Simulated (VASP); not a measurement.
Wanted: the native input for a VASP 6.6.1 run.

```yaml
Task: single point
Functional: PBE
Potentials_or_basis: VASP PAW PBE potentials, release 64 (Hf_pv, S)
Cutoff: 500 eV
k_mesh: 3 × 3 × 3
Occupations: gaussian, width 0.2 eV
Spin: no spin polarisation
Dipole_correction: no
Further_INCAR_settings: ALGO = Normal; EDIFF = 1e-06; NBANDS = 48
```

The structure of Hf7S lies in POSCAR:

```
Hf7S
1.0
   -3.4850713137      3.4850713137      3.4850713137
    3.4850713137     -3.4850713137      3.4850713137
    3.4850713137      3.4850713137     -3.4850713137
Hf S
7 1
Direct
    0.0000000000      0.5000000000      0.5000000000
    0.5000000000      0.5000000000      0.0000000000
    0.5000000000      0.0000000000      0.5000000000
    0.0000000000      0.0000000000      0.5000000000
    0.0000000000      0.5000000000      0.0000000000
    0.5000000000      0.0000000000      0.0000000000
    0.5000000000      0.5000000000      0.5000000000
    0.0000000000      0.0000000000      0.0000000000
```

The cell was generated, and may not be a known phase.

The input as run:

INCAR

```
ALGO = Normal ; EDIFF = 1E-6
ENCUT = 500 ; GGA = PE
GGA_COMPAT = False ; ISIF = 2
ISMEAR = 0 ; LASPH = True
LCHARG = True ; LELF = True
LREAL = False ; LVHAR = True
LWAVE = False ; NBANDS = 48
NELM = 120 ; PREC = Accurate
SIGMA = 0.2
```

KPOINTS

```
k-points
0
Gamma
  3 3 3
```

Potentials or basis: VASP PAW PBE potentials, release 64 (Hf_pv, S).

The run is started by

```sh
$ cat potpaw_PBE.64/Hf_pv/POTCAR potpaw_PBE.64/S/POTCAR > POTCAR
$ mpirun -np 1 vasp_std > vasp.out
```

Results of the run:

```
Pressure               : -0.5 GPa
Band gap on the k mesh : zero (bands 38 and 39 overlap by 0.11 eV)
```

Caveat: the k points lie up to 0.42 Å⁻¹ apart; spin-orbit coupling is left out, which moves the levels of the heavy elements.

Run time: 110 s on 1 thread of Intel Xeon 8481C (shared host), peak memory 0.31 GiB.
